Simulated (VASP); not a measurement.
Here is a VASP 6.6.1 calculation.

POSCAR

```
Na2ClF
1.0
    1.8106869146      1.0454005775      5.9206591818
   -1.8106869146      1.0454005775      5.9206591818
    0.0000000000     -2.0908011551      5.9206591818
F Cl Na
1 1 2
Direct
    1.0000000000      0.0000000000      0.0000000000
    0.5000000000      0.5000000000      0.5000000000
    0.2634375877      0.2634375877      0.2634375877
    0.7365624123      0.7365624123      0.7365624123
```

INCAR.step1

```
PREC = Accurate ; ENCUT = 660
ISMEAR = 0 ; SIGMA = 0.01
LREAL = False ; LASPH = True
NELM = 120 ; NBANDS = 22
GGA = PE ; ALGO = Normal
EDIFF = 1E-5 ; LWAVE = True
LCHARG = False ; GGA_COMPAT = False
```

INCAR.step2

```
PREC = Accurate ; ENCUT = 660
EDIFF = 1E-6 ; ISMEAR = 0
SIGMA = 0.01 ; LREAL = False
LASPH = True ; NELM = 120
ALGO = Normal ; ISIF = 2
LWAVE = False ; LCHARG = True
METAGGA = R2SCAN ; LMIXTAU = True
LELF = True ; LVHAR = True
NBANDS = 22 ; ISTART = 1
GGA_COMPAT = False
```

File KPOINTS:

```
Automatic mesh
0
Gamma
  4 4 4
```

Potentials or basis: VASP PAW PBE potentials, release 64 (F, Cl, Na_pv).

Command:

```console
$ cat potpaw_PBE.64/F/POTCAR potpaw_PBE.64/Cl/POTCAR potpaw_PBE.64/Na_pv/POTCAR > POTCAR
$ cp INCAR.step1 INCAR
$ mpirun -np 1 vasp_std > vasp.out
$ cp INCAR.step2 INCAR
$ mpirun -np 1 vasp_std > vasp.out
```

Question: Estimate the band gap on the k mesh.

Answer: 5.05 eV.

Question: Estimate the pressure.

Answer: -0.4 GPa.

Caveat: the k points lie up to 0.51 Å⁻¹ apart; the PAW data sets were made with another functional, which shifts forces and pressure a little.

Run time: the r2SCAN single point behind this (4 atoms in its input) needed 5.3 min (wall time) on one MPI rank of Intel Xeon (Emerald Rapids). The host was shared, so the time is rough.
